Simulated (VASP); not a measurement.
# ZrIn2Te2 (P4/mmm) in VASP: relaxation of cell and atoms with PBE

Aim: the relaxation of cell and atoms of ZrIn2Te2 with PBE.

Program: VASP 6.6.1. These are calculated values, not measurements. Logs are shortened: lines on timing, memory, paths and dates and some standing lists are left out, and cuts for length are marked.

### 1 The cell of the first run

It takes space group P4/mmm (No. 123, tetragonal). Conventional cell: a = 5.296 Å, b = 5.296 Å, c = 5.243 Å, α = 90.00°, β = 90.00°, γ = 90.00°. Within 3.5 Å of Zr (site symmetry 4/mmm) lie 2 Te at 2.62 Å. In (site symmetry mmm) has 4 Te at 2.65 Å within 3.5 Å. Within 3.5 Å of Te (site symmetry 4/mmm) lie 2 Zr at 2.62 Å and 4 In at 2.65 Å. Te (site symmetry 4/mmm) has 4 In at 2.65 Å within 3.5 Å.

The cell was generated, and may not be a known phase.

### 2 Relaxation of cell and atoms, PBE

INCAR reads:

```
PREC = Accurate
ENCUT = 500
EDIFF = 1E-7
ISMEAR = 0
SIGMA = 0.2
LREAL = False
LASPH = True
NELM = 120
ALGO = Normal
ISIF = 3
LWAVE = False
LCHARG = False
GGA = PE
IBRION = 2
NSW = 36
EDIFFG = -0.08
GGA_COMPAT = False
NELMIN = 4
```

KPOINTS reads:

```
regular mesh
0
Gamma
  3 3 3
```

POSCAR reads:

```
ZrIn2Te2
1.0
    5.2956344300      0.0000000000      0.0000000000
    0.0000000000      5.2956344300      0.0000000000
    0.0000000000      0.0000000000      5.2426434300
Zr In Te
1 2 2
Direct
    0.5000000000      0.5000000000      0.0000000000
    0.0000000000      0.5000000000      0.5000000000
    0.5000000000      0.0000000000      0.5000000000
    0.5000000000      0.5000000000      0.5000000000
    0.0000000000      0.0000000000      0.5000000000
```

Potentials or basis: VASP PAW PBE potentials, release 64 (Zr_sv, In_d, Te).

Command:

```sh
cat potpaw_PBE.64/Zr_sv/POTCAR potpaw_PBE.64/In_d/POTCAR potpaw_PBE.64/Te/POTCAR > POTCAR
mpirun -np 1 vasp_std > vasp.out
```

OUTCAR:

```text
PREC = Accurate
   ENCUT = 500
   EDIFF = 1E-7
   ISMEAR = 0
   LREAL = False
   LASPH = True
   NELM = 120
   ISIF = 3
   GGA = PE
   IBRION = 2
   NSW = 36
   EDIFFG = -0.08
   NELMIN = 4

 ion  position               nearest neighbor table
   1  0.500  0.500  0.000-   4 2.62   4 2.62   2 3.73   2 3.73   3 3.73   3 3.73   3 3.73   3 3.73
                             2 3.73   2 3.73
   2  0.000  0.500  0.500-   4 2.65   5 2.65   5 2.65   4 2.65   1 3.73   1 3.73   1 3.73   1 3.73
                             3 3.74   3 3.74   3 3.74   3 3.74
   3  0.500  0.000  0.500-   4 2.65   5 2.65   4 2.65   5 2.65   1 3.73   1 3.73   1 3.73   1 3.73
                             2 3.74   2 3.74   2 3.74   2 3.74
   4  0.500  0.500  0.500-   1 2.62   1 2.62   3 2.65   2 2.65   3 2.65   2 2.65
   5  0.000  0.000  0.500-   2 2.65   3 2.65   2 2.65   3 2.65

  LATTYP: Found a simple tetragonal cell.
 ALAT       =     5.2956344300
 C/A-ratio  =     0.9899934558

  Lattice vectors:

 A1 = (   5.2956344300,   0.0000000000,   0.0000000000)
 A2 = (   0.0000000000,   5.2956344300,   0.0000000000)
 A3 = (   0.0000000000,   0.0000000000,   5.2426434300)

Analysis of symmetry for initial positions (statically):
=====================================================================
 Subroutine PRICEL returns:
 Original cell was already a primitive cell.

 Routine SETGRP: Setting up the symmetry group for a
 simple tetragonal supercell.

 Subroutine GETGRP returns: Found 16 space group operations
 (whereof 16 operations were pure point group operations)
 out of a pool of 16 trial point group operations.

The static configuration has the point symmetry D_4h.

Analysis of symmetry for dynamics (positions and initial velocities):
=====================================================================
 Subroutine PRICEL returns:
 Original cell was already a primitive cell.

 Routine SETGRP: Setting up the symmetry group for a
 simple tetragonal supercell.

 Subroutine GETGRP returns: Found 16 space group operations
 (whereof 16 operations were pure point group operations)
 out of a pool of 16 trial point group operations.

The dynamic configuration has the point symmetry D_4h.

 Subroutine INISYM returns: Found 16 space group operations
 (whereof 16 operations are pure point group operations),
 and found     1 'primitive' translations

----------------------------------------------------------------------------------------

                                     Primitive cell

  volume of cell :     147.0234

  direct lattice vectors                    reciprocal lattice vectors
     5.295634430  0.000000000  0.000000000     0.188834787  0.000000000  0.000000000
     0.000000000  5.295634430  0.000000000     0.000000000  0.188834787  0.000000000
     0.000000000  0.000000000  5.242643430     0.000000000  0.000000000  0.190743470

  length of vectors
     5.295634430  5.295634430  5.242643430     0.188834787  0.188834787  0.190743470

  position of ions in fractional coordinates (direct lattice)
     0.500000000  0.500000000  0.000000000
     0.000000000  0.500000000  0.500000000
     0.500000000  0.000000000  0.500000000
     0.500000000  0.500000000  0.500000000
     0.000000000  0.000000000  0.500000000

  ion indices of the primitive-cell ions
   primitive index   ion index
                 1           1
                 2           2
                 3           3
                 4           4
                 5           5

----------------------------------------------------------------------------------------

 KPOINTS: regular mesh

Automatic generation of k-mesh.
 Grid dimensions read from file:
 generate k-points for:    3    3    3

 Generating k-lattice:

  Cartesian coordinates                     Fractional coordinates (reciprocal lattice)
     0.062944929  0.000000000  0.000000000     0.333333333  0.000000000  0.000000000
     0.000000000  0.062944929  0.000000000     0.000000000  0.333333333  0.000000000
     0.000000000  0.000000000  0.063581157     0.000000000  0.000000000  0.333333333

  Length of vectors
     0.062944929  0.062944929  0.063581157

  Shift w.r.t. Gamma in fractional coordinates (k-lattice)
     0.000000000  0.000000000  0.000000000

 Subroutine IBZKPT returns following result:
 ===========================================

 Found      6 irreducible k-points:

 Following reciprocal coordinates:
            Coordinates               Weight
  0.000000  0.000000  0.000000      1.000000
  0.333333  0.000000  0.000000      4.000000
  0.333333  0.333333  0.000000      4.000000
  0.000000  0.000000  0.333333      2.000000
  0.333333  0.000000  0.333333      8.000000
  0.333333  0.333333  0.333333      8.000000
   k-points           NKPTS =      6   k-points in BZ     NKDIM =      6   number of bands    NBANDS=     30
   number of dos      NEDOS =    301   number of ions     NIONS =      5
   total plane-waves  NPLWV =  64000
   dimension x,y,z NGX =    40 NGY =   40 NGZ =   40
   dimension x,y,z NGXF=    80 NGYF=   80 NGZF=   80
   ions per type =               1   2   2
   NGX,Y,Z   is equivalent  to a cutoff of  12.56, 12.56, 12.68 a.u.
   NGXF,Y,Z  is equivalent  to a cutoff of  25.11, 25.11, 25.37 a.u.
 SYSTEM =  unknown system
   PREC   = accura    normal or accurate (medium, high low for compatibility)
   ISTART =      0    job   : 0-new  1-cont  2-samecut
   ICHARG =      2    charge: 1-file 2-atom 10-const
   ISPIN  =      1    spin polarized calculation?
   LNONCOLLINEAR =      F non collinear calculations
   LSORBIT =      F    spin-orbit coupling
   LASPH  =      T    aspherical Exc in radial PAW
   ENCUT  =  500.0 eV  36.75 Ry    6.06 a.u.   9.66  9.66  9.56*2*pi/ulx,y,z
   NELM   =    120;   NELMIN=  4; NELMDL= -5     # of ELM steps
   EDIFF  = 0.1E-06   stopping-criterion for ELM
   LREAL  =      F    real-space projection
   EDIFFG = -.8E-01   stopping-criterion for IOM
   NSW    =     36    number of steps for IOM
   IBRION =      2    ionic relax: 0-MD 1-quasi-New 2-CG
   NFREE  =      1    steps in history (QN), initial steepest desc. (CG)
   ISIF   =      3    stress and relaxation
   ISYM   =      2    0-nonsym 1-usesym 2-fastsym
   POTIM  = 0.5000    time-step for ionic-motion
   TEBEG  =    0.0;   TEEND  =   0.0 temperature during run
   PSTRESS=    0.0 pullay stress
   NELECT =      50.0000    total number of electrons
   NUPDOWN=      -1.0000    fix difference up-down
   EMIN   =  10.00;   EMAX   =-10.00  energy-range for DOS
   EFERMI =   0.00;   METHOD = LEGACY
   ISMEAR =     0;   SIGMA  =   0.20  broadening in eV -4-tet -1-fermi 0-gaus
   EFERMI_NEDOS =   21; number of points for ismear=-14 and -15
   IALGO  =     38    algorithm
   IMIX   =      4    mixing-type and parameters
     AMIX     =   0.40;   BMIX     =  1.00
     AMIX_MAG =   1.60;   BMIX_MAG =  1.00
  volume/ion in A,a.u.               =      29.40       198.43
  Fermi-wavevector in a.u.,A,eV,Ry     =   1.142710  2.159409 17.766302  1.305786
  Thomas-Fermi vector in A             =   2.279407
   LORBIT       =      0    0 simple, 1 ext, 2 COOP (PROOUT), +10 PAW based schemes
   GGA     = PE    functional components
   LHFCALC =     F    Hartree Fock is set to
   AEXX    =    0.0000 exact exchange contribution
   IVDW    =     0    specifies the selected vdW correction
   LEPSILON=     F    determine dielectric tensor
   LRPA    =     F    only Hartree local field effects (RPA)
 conjugate gradient relaxation of ions
 non-spin polarized calculation
 Gauss-broadening in eV      SIGMA  =   0.20
  energy-cutoff  :      500.00
  volume of cell :      147.02
 maximum number of plane-waves:      3759
 NGX is ok and might be reduce to    40

--------------------------------------- Ionic step        1  -------------------------------------------

 number of electron      50.0000030 magnetization

 Free energy of the ion-electron system (eV)
  ---------------------------------------------------
  ext. energy  EPLUGINS =         0.00000000
  ---------------------------------------------------
  free energy    TOTEN  =       -14.49106775 eV

  energy without entropy =      -14.44551632  energy(sigma->0) =      -14.46829203

 E-fermi :   7.1230     XC(G=0):  -9.4246

 val. band max:        7.0166146051   @ k =   0.3333   0.3333   0.3333
 cond. band min:       7.2948861532   @ k =   0.3333   0.0000   0.3333
 fundamental gap:      0.2782715481
 Fermi energy:         7.1230178155

 k-point     1 :       0.0000    0.0000    0.0000
  band No.  band energies     occupation
      1     -42.8252      2.00000
      2     -20.9387      2.00000
      3     -20.9387      2.00000
      4     -20.8437      2.00000
      5      -8.9621      2.00000
      6      -8.5103      2.00000
[... 22 lines left out ...]
     29       7.8076      0.00000
     30       9.4473      0.00000
[... 263 lines left out ...]
 POSITION                                       TOTAL-FORCE (eV/Angst)
 -----------------------------------------------------------------------------------
      3.02409      3.02409     -0.00000         0.000000     -0.000000      0.000000
      0.00000      3.02409      2.69389         0.000000     -0.000000      0.000000
      3.02409      0.00000      2.69389         0.000000      0.000000      0.000000
      3.02409      3.02409      2.69389         0.000000      0.000000      0.000000
      0.00000      0.00000      2.69389         0.000000      0.000000      0.000000
 -----------------------------------------------------------------------------------
    total drift:                               -0.000000     -0.000000     -0.000000

  FREE ENERGIE OF THE ION-ELECTRON SYSTEM (eV)
  ---------------------------------------------------
  free  energy   TOTEN  =       -17.3293620131 eV

  energy  without entropy=      -17.2200724465  energy(sigma->0) =      -17.27471723

--------------------------------------- Ionic step        4  -------------------------------------------

 number of electron      50.0000024 magnetization

 Free energy of the ion-electron system (eV)
  ---------------------------------------------------
  ext. energy  EPLUGINS =         0.00000000
  ---------------------------------------------------
  free energy    TOTEN  =       -17.33295183 eV

  energy without entropy =      -17.21203427  energy(sigma->0) =      -17.27249305

 E-fermi :   3.8760     XC(G=0):  -8.1068

 val. band max:        3.8710938606   @ k =   0.3333   0.0000   0.3333
 cond. band min:       4.0573385038   @ k =   0.0000   0.0000   0.3333
 fundamental gap:      0.1862446432
 Fermi energy:         3.8760180620

 k-point     1 :       0.0000    0.0000    0.0000
  band No.  band energies     occupation
      1     -46.1815      2.00000
      2     -24.3331      2.00000
      3     -24.3331      2.00000
      4     -24.0119      2.00000
      5     -10.7680      2.00000
      6     -10.5935      2.00000
[... 22 lines left out ...]
     29       4.4823      0.00002
     30       5.9859      0.00000
[... 176 lines left out ...]
 VOLUME and BASIS-vectors are now :
 -----------------------------------------------------------------------------
  energy-cutoff  :      500.00
  volume of cell :      202.59
      direct lattice vectors                 reciprocal lattice vectors
     6.123775138  0.000000000 -0.000000000     0.163297962  0.000000000  0.000000000
     0.000000000  6.123775138 -0.000000000    -0.000000000  0.163297962 -0.000000000
     0.000000000  0.000000000  5.402363513     0.000000000  0.000000000  0.185104167

 POSITION                                       TOTAL-FORCE (eV/Angst)
 -----------------------------------------------------------------------------------
      3.06189      3.06189     -0.00000         0.000000     -0.000000      0.000000
      0.00000      3.06189      2.70118         0.000000     -0.000000      0.000000
      3.06189      0.00000      2.70118         0.000000      0.000000      0.000000
      3.06189      3.06189      2.70118         0.000000     -0.000000      0.000000
      0.00000      0.00000      2.70118         0.000000      0.000000      0.000000
 -----------------------------------------------------------------------------------
    total drift:                               -0.000000     -0.000000     -0.000000

  FREE ENERGIE OF THE ION-ELECTRON SYSTEM (eV)
  ---------------------------------------------------
  free  energy   TOTEN  =       -17.3329518302 eV

  energy  without entropy=      -17.2120342677  energy(sigma->0) =      -17.27249305

 reached required accuracy - stopping structural energy minimisation
```

Run time: 3.2 min. Hardware: 1 thread of Intel Xeon 8481C, shared host; peak memory 0.26 GiB.

What came out:

```
Free energy                           : -17.3330 eV
Relaxed volume                        : 40.52 Å³/atom
Relaxed cell                          : a = 6.124 Å, b = 6.124 Å, c = 5.402 Å, α = 90.00°, β = 90.00°, γ = 90.00°
Space group after relaxing (to 0.1 Å) : P4/mmm (No. 123)
Energy gained by relaxing             : 568.4 meV/atom
Ionic steps                           : 4
Pressure after relaxing               : -0.2 GPa
Band gap on the k mesh                : zero (bands 25 and 26 overlap by 0.24 eV)
```

The path:
| step | energy change (eV) | largest force (eV/Å) | pressure (GPa) | volume (Å³) |
| --- | --- | --- | --- | --- |
| 1 | 0.0000 | 0.0000 | 20.21 | 147.02 |
| 2 | -2.4995 | 0.0000 | -2.16 | 238.59 |
| 3 | -2.8383 | 0.0000 | 0.39 | 197.09 |
| 4 | -2.8419 | 0.0000 | -0.20 | 202.59 |

Final structure:
```yaml
crystal:
  lattice:
    - [6.12378, 0.00000, 0.00000]
    - [0.00000, 6.12378, 0.00000]
    - [0.00000, 0.00000, 5.40236]
  atoms:
    - { symbol: Zr, position: [0.50000, 0.50000, 0.00000] }
    - { symbol: In, position: [0.00000, 0.50000, 0.50000] }
    - { symbol: In, position: [0.50000, 0.00000, 0.50000] }
    - { symbol: Te, position: [0.50000, 0.50000, 0.50000] }
    - { symbol: Te, position: [0.00000, 0.00000, 0.50000] }
```

Caveat: the k points lie up to 0.39 Å⁻¹ apart in the final cell; the volume moved by over 15 % at a fixed basis, so the end points are rough; spin-orbit coupling is left out, which moves the levels of the heavy elements.

The gap in the log of VASP goes by the Fermi energy; the results here count the filled bands.